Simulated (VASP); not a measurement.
# Bi (R-3m) in VASP: further runs

Runs on Bi. Level: PBEsol. Tasks: relaxation of cell and atoms, single point.

Program: VASP 6.6.1. These are calculated values, not measurements. Logs are shortened: lines on timing, memory, paths and dates and some standing lists are left out, and cuts for length are marked.

### Step 1. The cell of the first run

Symmetry: R-3m, No. 166, trigonal system. Conventional cell: a = 4.525 Å, b = 4.525 Å, c = 11.653 Å, α = 90.00°, β = 90.00°, γ = 120.00°. Within 4.1 Å of Bi (site symmetry 3m) lie 6 Bi at 3.08 to 3.45 Å.

### Step 2. Relaxation of cell and atoms, PBEsol

INCAR reads:

```
ALGO     = Normal         # electronic algorithm
EDIFF    = 1E-7           # SCF threshold, eV
EDIFFG   = -0.001         # ionic threshold
ENCUT    = 500            # plane-wave cutoff, eV
GGA      = PS             # functional
GGA_COMPAT= F            
IBRION   = 2              # ionic algorithm
ISIF     = 3              # what is computed and relaxed
ISMEAR   = -1             # smearing method
KPAR     = 8            
LASPH    = T              # aspherical terms in the spheres
LCHARG   = F              # write CHGCAR
LREAL    = F              # projectors in reciprocal space
LWAVE    = F              # write WAVECAR
NELM     = 120            # most SCF steps
NELMIN   = 4            
NSW      = 80             # ionic steps
PREC     = Accurate       # precision mode
SIGMA    = 0.15           # smearing width, eV
```

KPOINTS reads:

```
k-points
0
Gamma
  12 12 12
```

POSCAR reads:

```
Bi
1.0
    2.2622621274      1.3061176482      3.8842990891
   -2.2622621274      1.3061176482      3.8842990891
    0.0000000000     -2.6122352964      3.8842990891
Bi
2
Direct
    0.2366973713      0.2366973713      0.2366973713
    0.7633026287      0.7633026287      0.7633026287
```

Potentials or basis: VASP PAW PBE potentials, release 64 (Bi_d).

Started as:

```sh
cat potpaw_PBE.64/Bi_d/POTCAR > POTCAR
mpirun -np 8 vasp_std > vasp.out
```

OUTCAR:

```text
EDIFF = 1E-7
   EDIFFG = -0.001
   ENCUT = 500
   GGA = PS
   IBRION = 2
   ISIF = 3
   ISMEAR = -1
   LASPH = T
   LREAL = F
   NELM = 120
   NELMIN = 4
   NSW = 80
   PREC = Accurate

 ion  position               nearest neighbor table
   1  0.237  0.237  0.237-   2 3.08   2 3.08   2 3.08   2 3.45   2 3.45   2 3.45
   2  0.763  0.763  0.763-   1 3.08   1 3.08   1 3.08   1 3.45   1 3.45   1 3.45

  LATTYP: Found a trigonal (rhomboedric) cell.
 ALAT       =     4.6809777459
 COS(alpha) =     0.5328646935

  Lattice vectors:

 A1 = (   2.2622621274,   1.3061176482,   3.8842990891)
 A2 = (  -2.2622621274,   1.3061176482,   3.8842990891)
 A3 = (   0.0000000000,  -2.6122352964,   3.8842990891)

Analysis of symmetry for initial positions (statically):
=====================================================================
 Subroutine PRICEL returns:
 Original cell was already a primitive cell.

 Routine SETGRP: Setting up the symmetry group for a
 trigonal (rhombohedral) supercell.

 Subroutine GETGRP returns: Found 12 space group operations
 (whereof 12 operations were pure point group operations)
 out of a pool of 12 trial point group operations.

The static configuration has the point symmetry D_3d.

Analysis of symmetry for dynamics (positions and initial velocities):
=====================================================================
 Subroutine PRICEL returns:
 Original cell was already a primitive cell.

 Routine SETGRP: Setting up the symmetry group for a
 trigonal (rhombohedral) supercell.

 Subroutine GETGRP returns: Found 12 space group operations
 (whereof 12 operations were pure point group operations)
 out of a pool of 12 trial point group operations.

The dynamic configuration has the point symmetry D_3d.

 Subroutine INISYM returns: Found 12 space group operations
 (whereof 12 operations are pure point group operations),
 and found     1 'primitive' translations

----------------------------------------------------------------------------------------

                                     Primitive cell

  volume of cell :      68.8635

  direct lattice vectors                    reciprocal lattice vectors
     2.262262127  1.306117648  3.884299089     0.221017712  0.127604636  0.085815568
    -2.262262127  1.306117648  3.884299089    -0.221017712  0.127604636  0.085815568
     0.000000000 -2.612235296  3.884299089     0.000000000 -0.255209271  0.085815568

  length of vectors
     4.680977746  4.680977746  4.680977746     0.269250968  0.269250968  0.269250968

  position of ions in fractional coordinates (direct lattice)
     0.236697371  0.236697371  0.236697371
     0.763302629  0.763302629  0.763302629

  ion indices of the primitive-cell ions
   primitive index   ion index
                 1           1
                 2           2

----------------------------------------------------------------------------------------

 KPOINTS: k-points

Automatic generation of k-mesh.
 Grid dimensions read from file:
 generate k-points for:   12   12   12

 Generating k-lattice:

  Cartesian coordinates                     Fractional coordinates (reciprocal lattice)
     0.018418143  0.010633720  0.007151297     0.083333333  0.000000000 -0.000000000
    -0.018418143  0.010633720  0.007151297     0.000000000  0.083333333 -0.000000000
     0.000000000 -0.021267439  0.007151297    -0.000000000 -0.000000000  0.083333333

  Length of vectors
     0.022437581  0.022437581  0.022437581

  Shift w.r.t. Gamma in fractional coordinates (k-lattice)
     0.000000000  0.000000000  0.000000000

 Subroutine IBZKPT returns following result:
 ===========================================

 Found    189 irreducible k-points:

 Following reciprocal coordinates:
            Coordinates               Weight
  0.000000  0.000000  0.000000      1.000000
  0.083333  0.000000 -0.000000      6.000000
  0.166667  0.000000 -0.000000      6.000000
  0.250000  0.000000 -0.000000      6.000000
  0.333333  0.000000 -0.000000      6.000000
  0.416667  0.000000  0.000000      6.000000
[... 16 lines left out ...]
  0.500000  0.166667 -0.000000     12.000000
 -0.416667  0.166667 -0.000000     12.000000
 [... further k-points ...]
   k-points           NKPTS =    189   k-points in BZ     NKDIM =    189   number of bands    NBANDS=     19
   number of dos      NEDOS =    301   number of ions     NIONS =      2
   total plane-waves  NPLWV =  46656
   dimension x,y,z NGX =    36 NGY =   36 NGZ =   36
   dimension x,y,z NGXF=    72 NGYF=   72 NGZF=   72
   ions per type =               2
   NGX,Y,Z   is equivalent  to a cutoff of  12.79, 12.79, 12.79 a.u.
   NGXF,Y,Z  is equivalent  to a cutoff of  25.57, 25.57, 25.57 a.u.
 SYSTEM =  unknown system
   PREC   = accura    normal or accurate (medium, high low for compatibility)
   ISTART =      0    job   : 0-new  1-cont  2-samecut
   ICHARG =      2    charge: 1-file 2-atom 10-const
   ISPIN  =      1    spin polarized calculation?
   LNONCOLLINEAR =      F non collinear calculations
   LSORBIT =      F    spin-orbit coupling
   LASPH  =      T    aspherical Exc in radial PAW
   ENCUT  =  500.0 eV  36.75 Ry    6.06 a.u.   8.53  8.53  8.53*2*pi/ulx,y,z
   NELM   =    120;   NELMIN=  4; NELMDL= -5     # of ELM steps
   EDIFF  = 0.1E-06   stopping-criterion for ELM
   LREAL  =      F    real-space projection
   EDIFFG = -.1E-02   stopping-criterion for IOM
   NSW    =     80    number of steps for IOM
   IBRION =      2    ionic relax: 0-MD 1-quasi-New 2-CG
   NFREE  =      1    steps in history (QN), initial steepest desc. (CG)
   ISIF   =      3    stress and relaxation
   ISYM   =      2    0-nonsym 1-usesym 2-fastsym
   POTIM  = 0.5000    time-step for ionic-motion
   TEBEG  =    0.0;   TEEND  =   0.0 temperature during run
   PSTRESS=    0.0 pullay stress
   NELECT =      30.0000    total number of electrons
   NUPDOWN=      -1.0000    fix difference up-down
   EMIN   =  10.00;   EMAX   =-10.00  energy-range for DOS
   EFERMI =   0.00;   METHOD = LEGACY
   ISMEAR =    -1;   SIGMA  =   0.15  broadening in eV -4-tet -1-fermi 0-gaus
   EFERMI_NEDOS =   21; number of points for ismear=-14 and -15
   IALGO  =     38    algorithm
   IMIX   =      4    mixing-type and parameters
     AMIX     =   0.40;   BMIX     =  1.00
     AMIX_MAG =   1.60;   BMIX_MAG =  1.00
  volume/ion in A,a.u.               =      34.43       232.36
  Fermi-wavevector in a.u.,A,eV,Ry     =   1.241039  2.345224 20.955402  1.540179
  Thomas-Fermi vector in A             =   2.375454
   LORBIT       =      0    0 simple, 1 ext, 2 COOP (PROOUT), +10 PAW based schemes
   GGA     = PS    functional components
   LHFCALC =     F    Hartree Fock is set to
   AEXX    =    0.0000 exact exchange contribution
   IVDW    =     0    specifies the selected vdW correction
   LEPSILON=     F    determine dielectric tensor
   LRPA    =     F    only Hartree local field effects (RPA)
 conjugate gradient relaxation of ions
 non-spin polarized calculation
  energy-cutoff  :      500.00
  volume of cell :       68.86
 maximum number of plane-waves:      1774
 NGX is ok and might be reduce to    36

--------------------------------------- Ionic step        1  -------------------------------------------

 number of electron      30.0000005 magnetization

 Free energy of the ion-electron system (eV)
  ---------------------------------------------------
  ext. energy  EPLUGINS =         0.00000000
  ---------------------------------------------------
  free energy    TOTEN  =        -8.61963898 eV

  energy without entropy =       -8.57815946  energy(sigma->0) =       -8.59889922

------------------------ aborting loop because EDIFF is reached ----------------------------------------

  FORCE on cell =-STRESS in cart. coord.  units (eV):
  Direction    XX          YY          ZZ          XY          YZ          ZX
  --------------------------------------------------------------------------------------
  -------------------------------------------------------------------------------------
  Total       -0.0087683     -0.0087683     -0.0081252      0.0000000      0.0000000      0.0000000
  in kB       -0.2040038     -0.2040038     -0.1890408      0.0000000      0.0000000      0.0000000
  external PRESSURE =      -0.1990162 kB  Pullay stress =       0.0000000 kB

 VOLUME and BASIS-vectors are now :
 -----------------------------------------------------------------------------
  energy-cutoff  :      500.00
  volume of cell :       68.86
      direct lattice vectors                 reciprocal lattice vectors
     2.262262127  1.306117648  3.884299089     0.221017712  0.127604636  0.085815568
    -2.262262127  1.306117648  3.884299089    -0.221017712  0.127604636  0.085815568
     0.000000000 -2.612235296  3.884299089     0.000000000 -0.255209271  0.085815568
[... 217 lines left out ...]
 POSITION                                       TOTAL-FORCE (eV/Angst)
 -----------------------------------------------------------------------------------
      0.00000      0.00000      2.75922         0.000000      0.000000      0.001551
      0.00000      0.00000      8.85344         0.000000      0.000000     -0.001551
 -----------------------------------------------------------------------------------
    total drift:                               -0.000000      0.000000      0.000000

  FREE ENERGIE OF THE ION-ELECTRON SYSTEM (eV)
  ---------------------------------------------------
  free  energy   TOTEN  =        -8.6201469854 eV

  energy  without entropy=       -8.5764977912  energy(sigma->0) =       -8.59832239

--------------------------------------- Ionic step        8  -------------------------------------------

 number of electron      30.0000001 magnetization

 Free energy of the ion-electron system (eV)
  ---------------------------------------------------
  ext. energy  EPLUGINS =         0.00000000
  ---------------------------------------------------
  free energy    TOTEN  =        -8.62015676 eV

  energy without entropy =       -8.57637482  energy(sigma->0) =       -8.59826579

 E-fermi :   6.4975     XC(G=0):  -9.8356

 val. band max:        6.4390799290   @ k =   0.4167   0.0833   0.0833
 cond. band min:       6.5223837673   @ k =   0.4167   0.0000   0.0000
 fundamental gap:      0.0833038382
 Fermi energy:         6.4974862305

 k-point     1 :       0.0000    0.0000    0.0000
  band No.  band energies     occupation
      1     -16.4241      2.00000
      2     -16.4241      2.00000
      3     -16.2657      2.00000
      4     -16.2657      2.00000
      5     -16.2571      2.00000
      6     -16.0731      2.00000
[... 11 lines left out ...]
     18       9.5258      0.00000
     19      11.9257      0.00000
[... 485 lines left out ...]
 k-point    24 :      -0.4167    0.1667   -0.0000
  band No.  band energies     occupation
      1     -16.3291      2.00000
      2     -16.2335      2.00000
      3     -16.2146      2.00000
      4     -16.1973      2.00000
      5     -16.1784      2.00000
      6     -16.1627      2.00000
[... 11 lines left out ...]
     18       9.7461      0.00000
     19      13.2897      0.00000

 [... further k-points ...]

------------------------ aborting loop because EDIFF is reached ----------------------------------------

  FORCE on cell =-STRESS in cart. coord.  units (eV):
  Direction    XX          YY          ZZ          XY          YZ          ZX
  --------------------------------------------------------------------------------------
  -------------------------------------------------------------------------------------
  Total        0.0002509      0.0002509      0.0005412      0.0000000      0.0000000      0.0000000
  in kB        0.0058641      0.0058641      0.0126521      0.0000000      0.0000000      0.0000000
  external PRESSURE =       0.0081268 kB  Pullay stress =       0.0000000 kB

 VOLUME and BASIS-vectors are now :
 -----------------------------------------------------------------------------
  energy-cutoff  :      500.00
  volume of cell :       68.54
      direct lattice vectors                 reciprocal lattice vectors
     2.262281565  1.306128870  3.865856221     0.221015813  0.127603539  0.086224969
    -2.262281565  1.306128870  3.865856221    -0.221015813  0.127603539  0.086224969
     0.000000000 -2.612257741  3.865856221     0.000000000 -0.255207079  0.086224969

 POSITION                                       TOTAL-FORCE (eV/Angst)
 -----------------------------------------------------------------------------------
      0.00000      0.00000      2.75625         0.000000      0.000000      0.000396
      0.00000      0.00000      8.84132         0.000000      0.000000     -0.000396
 -----------------------------------------------------------------------------------
    total drift:                                0.000000      0.000000     -0.000000

  FREE ENERGIE OF THE ION-ELECTRON SYSTEM (eV)
  ---------------------------------------------------
  free  energy   TOTEN  =        -8.6201567637 eV

  energy  without entropy=       -8.5763748179  energy(sigma->0) =       -8.59826579

 reached required accuracy - stopping structural energy minimisation
```

It took 2.5 min on 8 MPI ranks of Intel Xeon Platinum 8375C at 2.90GHz (Ice Lake), shared host; peak memory 0.38 GiB.

What came out:

* Free energy: -8.6202 eV
* Relaxed volume: 34.27 Å³/atom
* Relaxed cell: a = 4.666 Å, b = 4.666 Å, c = 4.666 Å, α = 58.01°, β = 58.01°, γ = 58.01°
* Space group after relaxing (to 0.1 Å): R-3m (No. 166)
* Energy gained by relaxing: 0.3 meV/atom
* Ionic steps: 8
* Pressure after relaxing: 0.0 GPa
* Band gap on the k mesh: zero (bands 15 and 16 overlap by 0.22 eV)

Step by step:
| step | energy change (eV) | largest force (eV/Å) | pressure (GPa) | volume (Å³) |
| --- | --- | --- | --- | --- |
| 1 | 0.0000 | 0.0455 | -0.02 | 68.86 |
| 2 | -0.0002 | 0.0338 | -0.03 | 68.82 |
| 3 | -0.0004 | 0.0001 | -0.05 | 68.69 |
| 4 | -0.0004 | 0.0032 | -0.05 | 68.68 |
| 5 | -0.0005 | 0.0047 | 0.08 | 68.47 |
| 6 | -0.0005 | 0.0033 | 0.03 | 68.55 |
| 7 | -0.0005 | 0.0016 | 0.01 | 68.54 |
| 8 | -0.0005 | 0.0004 | 0.00 | 68.54 |

Final structure:
```yaml
crystal:
  lattice:
    - [2.26228, 1.30613, 3.86586]
    - [-2.26228, 1.30613, 3.86586]
    - [0.00000, -2.61226, 3.86586]
  atoms:
    - { symbol: Bi, position: [0.23766, 0.23766, 0.23766] }
    - { symbol: Bi, position: [0.76234, 0.76234, 0.76234] }
```

Levels at points of the mesh, in eV from the Fermi level:
| k point | band 13 | band 14 | band 15 | band 16 | band 17 | band 18 |
| --- | --- | --- | --- | --- | --- | --- |
| (0.00, 0.00, 0.00) | -1.55 | -1.29 | -1.29 | 2.76 | 3.03 | 3.03 |
| (0.50, 0.00, 0.00) | -1.15 | -1.02 | -0.33 | -0.30 | 0.29 | 0.69 |
| (0.50, 0.50, 0.00) | -4.95 | -3.19 | -3.05 | 2.39 | 5.03 | 5.34 |
| (0.50, 0.50, 0.50) | -0.86 | -0.55 | -0.55 | 0.44 | 0.44 | 0.48 |

Caveat: the PAW data sets were made with another functional, which shifts forces and pressure a little; spin-orbit coupling is left out, which moves the levels of the heavy elements.

(Continued in part 2 of 2.)

The gap in the log of VASP goes by the Fermi energy; the results here count the filled bands.